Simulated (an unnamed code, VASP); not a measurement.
**Two plane-wave programs on Pt**

```xyz
1
Lattice="0.0000 1.9624 1.9624 1.9624 0.0000 1.9624 1.9624 1.9624 0.0000" Properties=species:S:1:pos:R:3 pbc="T T T"
Pt    0.0000    0.0000    0.0000
```

Alike in both runs: functional r2SCAN; dispersion rVV10; k mesh 18 × 18 × 18; occupations gaussian, width 0.1 eV; no spin polarisation.

The unnamed code relaxed the structure, and its values are those at the end. VASP's run is a single point on that final structure, the one shown.

|  | VASP | unnamed code |
| --- | --- | --- |
| version | VASP 6.6.1 | unnamed code |
| potentials or method | VASP PAW PBE potentials, release 64 (Pt_sv_GW) | scalar-relativistic, plane waves, PAW |
| plane-wave cutoff (eV) | 630 | 500 |
| valence electrons in the cell | 18 | 18 |

```tsv
	VASP	unnamed code	unnamed code less VASP
gap on the k mesh at the Fermi level (eV)	none	none	-
pressure (GPa)	0.0	0.0	-0.01
```

VASP's potentials were made for PBE, not for r2SCAN. A gap of «none» marks a metal or a gap that the smearing closes.

Spin-orbit coupling is off throughout.

Time and hardware:

- unnamed code: 5.5 s of wall time on 4 threads of an AMD EPYC 7R13 (Zen 3), started by `dft run input.yaml --threads 4 --pin off --max-ram 46080MiB --backend cpu --events-out ev --progress --plain --runs-dir out`.

Each run was timed once on a shared host, so it is rough. The unnamed code's time covers its whole relaxation, of 4 steps. The unnamed code was a development build.
